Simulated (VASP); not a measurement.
Here is a VASP 6.6.1 calculation.

The input INCAR:

```
SYSTEM = Al12N
PREC = Accurate
ENCUT = 520
EDIFF = 1E-7
ISMEAR = 0
SIGMA = 0.1
LREAL = .False.
LASPH = .True.
NELM = 60
ALGO = Normal
ISIF = 2
LWAVE = .False.
LCHARG = .False.
LDIPOL = .True.
IDIPOL = 3
DIPOL = 0.5 0.5 0.327
GGA = PE
NBANDS = 32
```

The input KPOINTS:

```
regular mesh
0
Gamma
  6 6 1
  0 0 0
```

The input POSCAR:

```
Al12N
1.0
    5.7143028096      0.0000000000      0.0000000000
   -2.8571514048      4.9487313980      0.0000000000
    0.0000000000      0.0000000000     20.1016424764
Al N
12 1
Direct
    0.3333333333      0.1666666667      0.1989887147
    0.3333333333      0.6666666667      0.1989887147
    0.8333333333      0.1666666667      0.1989887147
    0.8333333333      0.6666666667      0.1989887147
    0.1666666667      0.3333333333      0.3134533099
    0.1666666667      0.8333333333      0.3134533099
    0.6666666667      0.3333333333      0.3134533099
    0.6666666667      0.8333333333      0.3134533099
    0.0000000000      0.0000000000      0.4279074452
    0.0000000000      0.5000000000      0.4279074452
    0.5000000000      0.0000000000      0.4279074452
    0.5000000000      0.5000000000      0.4279074452
    0.0833333333      0.3333333333      0.4841751085
```

Potentials or basis: VASP PAW PBE potentials, release 64 (Al, N).

Run with:

```console
$ cat potpaw_PBE.64/Al/POTCAR potpaw_PBE.64/N/POTCAR > POTCAR
$ mpirun -np 1 vasp_std > vasp.out
```

Q: Predict the largest force.

A: 4.297 eV/Å.

Q: What does it give for the band gap on the k mesh?

A: Zero (an odd number of electrons rules out a gap without spin polarisation).

Forces in eV/Å, atoms in the order of the input:
```
Al  -0.082  0.058 -0.133
Al   0.002 -0.072 -0.150
Al   0.059  0.035 -0.155
Al   0.041  0.007 -0.234
Al   0.110  0.024 -0.179
Al   0.007 -0.049  0.112
Al   0.068 -0.045  0.124
Al  -0.061  0.073  0.134
Al  -0.256  0.760  1.300
Al  -2.336  2.032 -1.639
Al  -0.204  0.097 -0.117
Al  -0.707 -0.240  0.894
N    3.358 -2.680  0.044
```

The PBE single point behind this (13 atoms in its input) needed 16 min of wall time on one MPI rank of Intel Xeon Platinum 8488C (Sapphire Rapids). The host was shared with other jobs, which can slow a run.
